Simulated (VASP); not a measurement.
# K in VASP: a series of runs, part 2 of 2

VASP 6.6.1. The steps go on from the part before.

## (4) Single point, PBE

This run uses another cell than the first one, of 79.97 Å³/atom.

INCAR

```
PREC = Accurate ; ENCUT = 520
EDIFF = 1E-6 ; ISMEAR = -1
SIGMA = 0.05 ; LREAL = F
LASPH = T ; NELM = 60
ALGO = Normal ; ISIF = 2
LWAVE = F ; LCHARG = F
GGA = PE ; NBANDS = 16
```

KPOINTS

```
Automatic mesh
0
Gamma
  7 7 4
```

POSCAR

```
K
1.0
    4.8250663128      0.0000000000      0.0000000000
   -2.4125331564      4.1786300018      0.0000000000
    0.0000000000      0.0000000000      7.9330090745
K
2
Direct
    0.6666666667      0.3333333333      0.7500000000
    0.3333333333      0.6666666667      0.2500000000
```

Potentials or basis: VASP PAW PBE potentials, release 64 (K_sv).

The run is started by

```sh
$ cat potpaw_PBE.64/K_sv/POTCAR > POTCAR
$ mpirun -np 1 vasp_std > vasp.out
```

OUTCAR:

```text
PREC = Accurate
   ENCUT = 520
   EDIFF = 1E-6
   ISMEAR = -1
   LREAL = F
   LASPH = T
   NELM = 60
   ISIF = 2
   GGA = PE

 ion  position               nearest neighbor table
   1  0.667  0.333  0.750-
   2  0.333  0.667  0.250-

  LATTYP: Found a hexagonal cell.
 ALAT       =     4.8250663128
 C/A-ratio  =     1.6441243623

  Lattice vectors:

 A1 = (   4.8250663128,   0.0000000000,   0.0000000000)
 A2 = (  -2.4125331564,   4.1786300018,   0.0000000000)
 A3 = (   0.0000000000,   0.0000000000,   7.9330090745)

Analysis of symmetry for initial positions (statically):
=====================================================================
 Subroutine PRICEL returns:
 Original cell was already a primitive cell.

 Routine SETGRP: Setting up the symmetry group for a
 hexagonal supercell.

 Subroutine GETGRP returns: Found 24 space group operations
 (whereof 12 operations were pure point group operations)
 out of a pool of 24 trial point group operations.

The static configuration has the point symmetry D_3d.
 The point group associated with its full space group is D_6h.

Analysis of symmetry for dynamics (positions and initial velocities):
=====================================================================
 Subroutine PRICEL returns:
 Original cell was already a primitive cell.

 Routine SETGRP: Setting up the symmetry group for a
 hexagonal supercell.

 Subroutine GETGRP returns: Found 24 space group operations
 (whereof 12 operations were pure point group operations)
 out of a pool of 24 trial point group operations.

The dynamic configuration has the point symmetry D_3d.
 The point group associated with its full space group is D_6h.

 Subroutine INISYM returns: Found 24 space group operations
 (whereof 12 operations are pure point group operations),
 and found     1 'primitive' translations

[... 109 lines left out ...]
   EFERMI_NEDOS =   21; number of points for ismear=-14 and -15
   IALGO  =     38    algorithm
   IMIX   =      4    mixing-type and parameters
     AMIX     =   0.40;   BMIX     =  1.00
     AMIX_MAG =   1.60;   BMIX_MAG =  1.00
  volume/ion in A,a.u.               =      79.97       539.69
  Fermi-wavevector in a.u.,A,eV,Ry     =   0.790389  1.493618  8.499750  0.624714
  Thomas-Fermi vector in A             =   1.895720
   LORBIT       =      0    0 simple, 1 ext, 2 COOP (PROOUT), +10 PAW based schemes
   GGA     = PE    functional components
   LHFCALC =     F    Hartree Fock is set to
   AEXX    =    0.0000 exact exchange contribution
   IVDW    =     0    specifies the selected vdW correction
   LEPSILON=     F    determine dielectric tensor
   LRPA    =     F    only Hartree local field effects (RPA)
 non-spin polarized calculation
  energy-cutoff  :      520.00
  volume of cell :      159.95
 maximum number of plane-waves:      4329
 NGX is ok and might be reduce to    36
   NGX = 17   NGY = 17   NGZ = 29

 number of electron      18.0000000 magnetization

 Free energy of the ion-electron system (eV)
  ---------------------------------------------------
  ext. energy  EPLUGINS =         0.00000000
  ---------------------------------------------------
  free energy    TOTEN  =        -2.09807406 eV

  energy without entropy =       -2.08701711  energy(sigma->0) =       -2.09254558

 E-fermi :  -0.3011     XC(G=0):  -5.4530

 val. band max:       -0.3686789025   @ k =   0.1429   0.1429   0.2500
 cond. band min:      -0.2031667702   @ k =   0.2857   0.0000   0.2500
 fundamental gap:      0.1655121323
 Fermi energy:        -0.3010980008

 k-point     1 :       0.0000    0.0000    0.0000
  band No.  band energies     occupation
      1     -32.4759      2.00000
      2     -32.4736      2.00000
      3     -15.9784      2.00000
      4     -15.9380      2.00000
      5     -15.9380      2.00000
      6     -15.9314      2.00000
[... 433 lines left out ...]
      3     -15.9715      2.00000
      4     -15.9715      2.00000
      5     -15.9578      2.00000
      6     -15.9578      2.00000
[... 8 lines left out ...]
     15       3.8676      0.00000
     16       3.8676      0.00000

------------------------ aborting loop because EDIFF is reached ----------------------------------------

  FORCE on cell =-STRESS in cart. coord.  units (eV):
  Direction    XX          YY          ZZ          XY          YZ          ZX
  --------------------------------------------------------------------------------------
  -------------------------------------------------------------------------------------
  Total       -0.2739857     -0.2739857     -0.2089668      0.0000000     -0.0000000      0.0000000
  in kB       -2.7445002     -2.7445002     -2.0932096      0.0000000     -0.0000000      0.0000000
  external PRESSURE =      -2.5274034 kB  Pullay stress =       0.0000000 kB

 VOLUME and BASIS-vectors are now :
 -----------------------------------------------------------------------------
  energy-cutoff  :      520.00
  volume of cell :      159.95
      direct lattice vectors                 reciprocal lattice vectors
     4.825066313  0.000000000  0.000000000     0.207251038  0.119656442  0.000000000
    -2.412533156  4.178630002  0.000000000     0.000000000  0.239312885  0.000000000
     0.000000000  0.000000000  7.933009075     0.000000000  0.000000000  0.126055572

 POSITION                                       TOTAL-FORCE (eV/Angst)
 -----------------------------------------------------------------------------------
      2.41253      1.39288      5.94976         0.000000     -0.000000      0.000000
     -0.00000      2.78575      1.98325        -0.000000      0.000000      0.000000
 -----------------------------------------------------------------------------------
    total drift:                                0.000000     -0.000000      0.000000

  FREE ENERGIE OF THE ION-ELECTRON SYSTEM (eV)
  ---------------------------------------------------
  free  energy   TOTEN  =        -2.0980740571 eV

  energy  without entropy=       -2.0870171121  energy(sigma->0) =       -2.09254558
```

stdout:

```text
POSCAR found type information on POSCAR K
 POSCAR found :  1 types and       2 ions
 scaLAPACK will be used
 LDA part: xc-table for (Slater+PW92), standard interpolation
 POSCAR, INCAR and KPOINTS ok, starting setup
 FFT: planning ... GRIDC
 FFT: planning ... GRID_SOFT
 FFT: planning ... GRID
 WAVECAR not read
 entering main loop
```

Run time: 43 s. Hardware: 1 thread of Intel Xeon 8259CL, shared host; peak memory 0.27 GiB.

What came out:

```
Free energy            : -2.0981 eV
Pressure               : -0.3 GPa
Band gap on the k mesh : zero (bands 9 and 10 overlap by 2.15 eV)
```

## (5) Single point, PBE

This run uses another cell than the first one, of 81.51 Å³/atom.

INCAR

```
SYSTEM = K
PREC = Accurate ; ENCUT = 520
EDIFF = 1E-6 ; ISMEAR = -1
SIGMA = 0.05 ; LREAL = .False.
LASPH = .True. ; NELM = 60
ALGO = Normal ; ISIF = 2
LWAVE = .False. ; LCHARG = .False.
GGA = PE ; NBANDS = 16
```

KPOINTS

```
Automatic mesh
0
Gamma
  7 7 4
  0 0 0
```

POSCAR

```
K
1.0
    4.8558000479      0.0000000000      0.0000000000
   -2.4279000239      4.2052461971      0.0000000000
    0.0000000000      0.0000000000      7.9835391571
K
2
Direct
    0.6666666667      0.3333333333      0.7500000000
    0.3333333333      0.6666666667      0.2500000000
```

The run is started by

```sh
$ cat potpaw_PBE.64/K_sv/POTCAR > POTCAR
$ mpirun -np 1 vasp_std > vasp.out
```

Run time: 41 s. Hardware: 1 thread of Intel Xeon 8259CL, shared host; peak memory 0.27 GiB.

Results (log left out):

```
Free energy            : -2.0930 eV
Pressure               : -0.3 GPa
Band gap on the k mesh : zero (bands 9 and 10 overlap by 2.13 eV)
```

Levels at points of the mesh, in eV from the Fermi level:
```csv
k point,band 5,band 6,band 7,band 8,band 9,band 10,band 11,band 12,band 13,band 14
"(0.00, 0.00, 0.00)",-15.65,-15.64,-15.64,-15.64,-2.01,0.30,0.50,4.00,4.00,4.04
"(0.00, 0.00, 0.50)",-15.65,-15.65,-15.65,-15.65,-1.36,-1.36,2.65,2.65,4.04,4.04
```

## (6) Single point, PBE (atoms moved at random)

INCAR

```
SYSTEM = K
PREC = Accurate ; ENCUT = 520
EDIFF = 1E-6 ; ISMEAR = -1
SIGMA = 0.05 ; LREAL = .False.
LASPH = .True. ; NELM = 80
ALGO = Fast ; ISIF = 2
LWAVE = .False. ; LCHARG = .False.
GGA = PE ; NBANDS = 16
```

KPOINTS

```
regular mesh
0
Gamma
  7 7 4
  0 0 0
```

POSCAR

```
K
1.0
    4.7623960204      0.0000000000      0.0000000000
   -2.3811980102      4.1243559365      0.0000000000
    0.0000000000      0.0000000000      7.8299713200
K
2
Direct
    0.6592410000      0.3356760000      0.7531170000
    0.3247070000      0.6610890000      0.2472510000
```

Potentials or basis: VASP PAW PBE potentials, release 64 (K_sv).

The run is started by

```sh
$ cat potpaw_PBE.64/K_sv/POTCAR > POTCAR
$ mpirun -np 1 vasp_std > vasp.out
```

Run time: 3.4 min. Hardware: 1 thread of Intel Xeon 8259CL, shared host; peak memory 0.38 GiB.

Results (log left out):

```
Free energy            : -2.1048 eV
Pressure               : -0.1 GPa
Largest force          : 0.016 eV/Å
Band gap on the k mesh : zero (bands 9 and 10 overlap by 2.16 eV)
```

Forces in eV/Å, atoms in the order of the input:
```
K    0.001 -0.002 -0.016
K   -0.001  0.002  0.016
```

Levels at points of the mesh, in eV from the Fermi level:
```tsv
k point	band 6	band 7	band 8	band 9	band 10	band 11	band 12	band 13
(0.00, 0.00, 0.00)	-15.60	-15.60	-15.60	-2.09	0.31	0.52	4.05	4.06
(0.00, 0.00, 0.50)	-15.61	-15.61	-15.61	-1.42	-1.39	2.66	2.73	4.09
```

Caveat: the cell differs from its parent crystal (atoms moved at random).

## (7) Overview

| cell | gap on the mesh (eV) | pressure (GPa) |
| --- | --- | --- |
| a = 4.762, b = 4.762, c = 7.830 Å, angles 90.0, 90.0, 120.0°, 2 atoms, atomic positions A | none | -0.1 |
| a = 4.794, b = 4.794, c = 7.882 Å, angles 90.0, 90.0, 120.0°, 2 atoms, atomic positions A | none | -0.2 |
| a = 4.825, b = 4.825, c = 7.933 Å, angles 90.0, 90.0, 120.0°, 2 atoms, atomic positions A | none | -0.3 |
| a = 4.856, b = 4.856, c = 7.984 Å, angles 90.0, 90.0, 120.0°, 2 atoms, atomic positions A | none | -0.3 |
| a = 4.762, b = 4.762, c = 7.830 Å, angles 90.0, 90.0, 120.0°, 2 atoms, atomic positions B | none | -0.1 |

Alike in all rows: task single point; level PBE; potentials or basis VASP PAW PBE potentials, release 64 (K_sv); no spin polarisation; k mesh 7 × 7 × 4; cutoff (eV) 520; smearing fermi-dirac 0.05 eV.

Absolute energies hang on the potentials; compare differences alone.
